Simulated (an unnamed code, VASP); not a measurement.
## CdTeH2: VASP beside the unnamed code

```xyz
4
Lattice="4.6795 0.0000 0.0000 -2.3398 4.0526 0.0000 0.0000 0.0000 18.5299" Properties=species:S:1:pos:R:3 pbc="T T T"
Cd    0.0000    2.7017    4.5299
Te    2.3398    1.3509    4.0000
H    -0.3979    0.2298    5.6199
H     0.3979   -0.2298    5.6199
```

Alike in both runs: task single point; functional PBE; dispersion D3(BJ); k mesh 6 × 6 × 1; occupations gaussian, width 0.05 eV; no spin polarisation.

```csv
,VASP,unnamed code
version,VASP 6.6.1,unnamed code
potentials or method,"VASP PAW PBE potentials, release 64 (Cd, Te, H), cutoff 400 eV","scalar-relativistic, plane waves, PAW"
valence electrons in the cell,20,38
```

```tsv
	VASP	unnamed code	unnamed code less VASP
gap on the k mesh at the Fermi level (eV)	1.69	1.70	+0.007
least direct gap on the mesh (eV)	1.69	1.70	+0.007
rms of the force components (eV/Å)	1.133	1.149	+0.0155
```

Atom by atom the forces differ by 0.016 eV/Å (rms over components). VASP's potentials hold 20 valence electrons a cell and the unnamed code's 38, so a difference there can come from the potentials and not from the codes.

Neither program's run includes spin-orbit coupling.

Time and hardware:

- unnamed code: 12 s of wall time on 1 thread of an Intel Xeon Platinum 8259CL (Skylake/Cascade Lake), started by `dft run input.yaml --threads 1 --pin off --max-ram 3072MiB --backend cpu --events-out ev --progress --plain --runs-dir out`.

Each time is that of a single run on a host shared with other jobs, which can slow it. A time includes anything else that the run computed. The unnamed code was a development build.
